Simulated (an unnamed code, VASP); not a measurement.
## Two plane-wave programs on MgO

Contents of INCAR:

```
SYSTEM = MgO
  ALGO = Normal
  DIPOL = 0.5 0.5 0.500
  EDIFF = 1E-6
  ENCUT = 520
  GGA_COMPAT = .False.
  IDIPOL = 3
  ISIF = 2
  ISMEAR = 0
  LASPH = .True.
  LCHARG = .False.
  LDIPOL = .True.
  LREAL = .False.
  LWAVE = .False.
  NBANDS = 11
  NELM = 120
  NELMDL = -8
  PREC = Accurate
  SIGMA = 0.02
```

The input KPOINTS:

```
k-points
0
Gamma
  9 9 1
  0 0 0
```

File POSCAR:

```
MgO
1.0
    3.3750000000      0.0000000000      0.0000000000
   -1.6875000000      2.9228357378      0.0000000000
    0.0000000000      0.0000000000     28.0000000000
Mg O
1 1
Direct
    0.3333333333      0.6666666667      0.5076607143
    0.6666666667      0.3333333333      0.4923392857
```

Input for the unnamed code:

```yaml
crystal:
  lattice:
    - [3.375, 0.0, 0.0]
    - [-1.6875, 2.9228357378, 0.0]
    - [0.0, 0.0, 28.0]
  atoms:
    - { symbol: Mg, position: [0.3333333333, 0.6666666667, 0.5076607143] }
    - { symbol: O, position: [0.6666666667, 0.3333333333, 0.4923392857] }
  periodic: [true, true, false]
basis:
  ecutwfc: 420
kpoints:
  mp_grid: { grid: [9, 9, 1] }
hamiltonian:
  xc: lda
scf:
  occupations: { method: gaussian, width: 0.02 }
output:
  forces: true
  stress: true
  eigenvalues: true
```

Alike in both runs: task single point; functional LDA; k mesh 9 × 9 × 1; occupations gaussian, width 0.02 eV; no spin polarisation.

|  | VASP | unnamed code |
| --- | --- | --- |
| version | VASP 6.6.1 | unnamed code |
| potentials or method | VASP PAW LDA potentials, release 64 (Mg, O), cutoff 520 eV | scalar-relativistic, plane waves, PAW |
| valence electrons in the cell | 8 | 16 |

VASP gave:

```
gap on the k mesh at the Fermi level (eV) : 2.17
least direct gap on the mesh (eV)         : 2.32
rms of the force components (eV/Å)        : 1.370
```

Question: What did the unnamed code give for the same quantities?

Answer: gap on the k mesh at the Fermi level (eV): 2.19; least direct gap on the mesh (eV): 2.34; rms of the force components (eV/Å): 1.349.

LDA's correlation is that of Perdew and Zunger in VASP and of Perdew and Wang (1992) in the unnamed code. Atom by atom the forces differ by 0.021 eV/Å (rms over components). VASP's potentials hold 8 valence electrons a cell and the unnamed code's 16, so a difference there can come from the potentials and not from the codes.

How long it took:

|  | unnamed code | VASP |
| --- | --- | --- |
| wall time | 0.68 s | not given |
| run on | 4 threads | 1 core |
| processor | Intel Xeon 6975P-C (Granite Rapids) | Intel Xeon 6975P-C (Granite Rapids) |
| launch command | `dft run input.yaml --threads 4 --pin off --max-ram 12288MiB --backend cpu --events-out ev --progress --plain --runs-dir out` | `mpirun -np 1 vasp_std > vasp.out` |

Each time is that of a single run on a shared host, so it is rough. A run may also have computed things that aren't shown. The unnamed code was a development build.
